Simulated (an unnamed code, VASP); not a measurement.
**BeZn3Te4: VASP beside the unnamed code**

```
CELL_PARAMETERS angstrom
6.06370 0.00005 -0.00069
0.00005 6.06447 0.00061
-0.00068 0.00062 6.06381
ATOMIC_POSITIONS crystal
Be 0.50010 0.49997 0.50000
Zn 0.99986 0.99990 0.50000
Zn 0.00011 0.50008 0.00008
Zn 0.49985 0.00013 0.99992
Te 0.26207 0.26203 0.26219
Te 0.26213 0.73787 0.73786
Te 0.73802 0.26209 0.73799
Te 0.73785 0.73793 0.26197
```

Change from the starting cell: cell x1, atoms moved at random (sigma 0.05 Å) and cell strained at random (1.5 %), then relaxed without symmetry.

Alike in both runs: functional PBE; k mesh 2 × 2 × 2; occupations gaussian, width 0.1 eV; no spin polarisation.

The unnamed code relaxed the structure, and its values are those at the end. VASP's run is a single point on that final structure, the one shown.

|  | VASP | unnamed code |
| --- | --- | --- |
| version | VASP 6.6.1 | unnamed code |
| potentials or method | VASP PAW PBE potentials, release 64 (Be, Zn, Te) | scalar-relativistic, plane waves, PAW |
| plane-wave cutoff (eV) | 520 | 420 |
| valence electrons in the cell | 62 | 102 |

```csv
,VASP,unnamed code,unnamed code less VASP
gap on the k mesh at the Fermi level (eV),1.56,1.56,+0.001
least direct gap on the mesh (eV),1.56,1.56,+0.001
pressure (GPa),0.1,0.0,-0.08
```

With one functional, cell and mesh, what is left measures potentials, basis and numerics. VASP's potentials hold 62 valence electrons a cell and the unnamed code's 102, so a difference there can come from the potentials and not from the codes.

The k mesh is coarse, so the values compare programs but aren't converged. Neither program's run includes spin-orbit coupling.

Time and hardware:

|  | VASP | unnamed code |
| --- | --- | --- |
| wall time | not given | 9.9 s |
| run on | 1 core | 4 threads |
| processor | Intel Xeon Platinum 8488C (Sapphire Rapids) | Intel Xeon 6975P-C (Granite Rapids) |
| launch command | `mpirun -np 1 vasp_std > vasp.out` | `dft run input.yaml --threads 4 --pin off --max-ram 8192MiB --backend cpu --events-out ev --progress --plain --runs-dir out` |

Each run was timed once on a host shared with other jobs, which can slow it. The unnamed code's time covers its whole relaxation, of 5 steps. The unnamed code was a development build.
